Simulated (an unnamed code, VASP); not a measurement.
Two plane-wave programs on PtSe2

The input INCAR:

```
PREC = Accurate
ENCUT = 520
EDIFF = 1E-7
ISMEAR = 0
SIGMA = 0.15
LREAL = False
LASPH = True
NELM = 60
ALGO = Fast
ISIF = 2
LWAVE = False
LCHARG = True
GGA = PS
LELF = True
LVHAR = True
NBANDS = 18
```

File KPOINTS:

```
Automatic mesh
0
Gamma
  12 12 10
```

The input POSCAR:

```
PtSe2
1.0
    3.7240006046      0.0000000000      0.0000000000
   -1.8620003023      3.0799505666      0.0000000000
    0.0000000000      0.0000000000      5.0620000000
Pt Se
1 2
Direct
    0.0000000000      0.0000000000      0.0000000000
    0.3333333333      0.6666666667      0.2500000000
    0.6666666667      0.3333333333      0.7500000000
```

Input for the unnamed code:

```yaml
crystal:
  lattice:
    - [3.7240006046, 0.0, 0.0]
    - [-1.8620003023, 3.0799505666, 0.0]
    - [0.0, 0.0, 5.062]
  atoms:
    - { symbol: Pt, position: [0.0, 0.0, 0.0] }
    - { symbol: Se, position: [0.3333333333, 0.6666666667, 0.25] }
    - { symbol: Se, position: [0.6666666667, 0.3333333333, 0.75] }
basis:
  ecutwfc: 420
kpoints:
  mp_grid: { grid: [12, 12, 10] }
hamiltonian:
  xc: pbesol
scf:
  occupations: { method: gaussian, width: 0.15 }
output:
  forces: true
  stress: true
  eigenvalues: true
  write_density: true
  write_potential: true
  elf: true
  volumetric_format: npy
```

Change from the starting cell: strain -0.0450 x Voigt [0, 1, 0, 0, 0, 0], atoms carried along.

Alike in both runs: task single point; functional PBEsol; k mesh 12 × 12 × 10; occupations gaussian, width 0.15 eV; no spin polarisation.

```csv
,VASP,unnamed code
version,VASP 6.6.1,unnamed code
potentials or method,"VASP PAW PBE potentials, release 64 (Pt, Se)","scalar-relativistic, plane waves, PAW"
plane-wave cutoff (eV),520,420
valence electrons in the cell,22,50
```

|  | VASP | unnamed code | unnamed code less VASP |
| --- | --- | --- | --- |
| gap on the k mesh at the Fermi level (eV) | none | none | - |
| pressure (GPa) | 10.4 | 10.3 | -0.17 |
| traceless stress, the component that is largest in VASP (GPa) | 5.97 | 5.93 | -0.037 |
| rms of the force components (eV/Å) | 0.482 | 0.472 | -0.0106 |

VASP's potentials were made for PBE, not for PBEsol. Atom by atom the forces differ by 0.011 eV/Å (rms over components). A gap of «none» marks a metal or a gap that the smearing closes. VASP's potentials hold 22 valence electrons a cell and the unnamed code's 50, so a difference there can come from the potentials and not from the codes.

Neither program's run includes spin-orbit coupling.

How long it took:

|  | unnamed code | VASP |
| --- | --- | --- |
| wall time | 31 s | not given |
| run on | 1 thread | 1 core |
| processor | Intel Xeon at 2.7 GHz | virtual AMD Turin |
| launch command | `dft run input.yaml --threads 1 --pin off --max-ram 2560MiB --backend cpu --events-out ev --progress --plain --runs-dir out` | `mpirun -np 1 vasp_std > vasp.out` |

Each time is that of a single run on a shared host, so it is rough. A run may also have computed things that aren't shown. The unnamed code was a development build. These times show the scale of the cost.
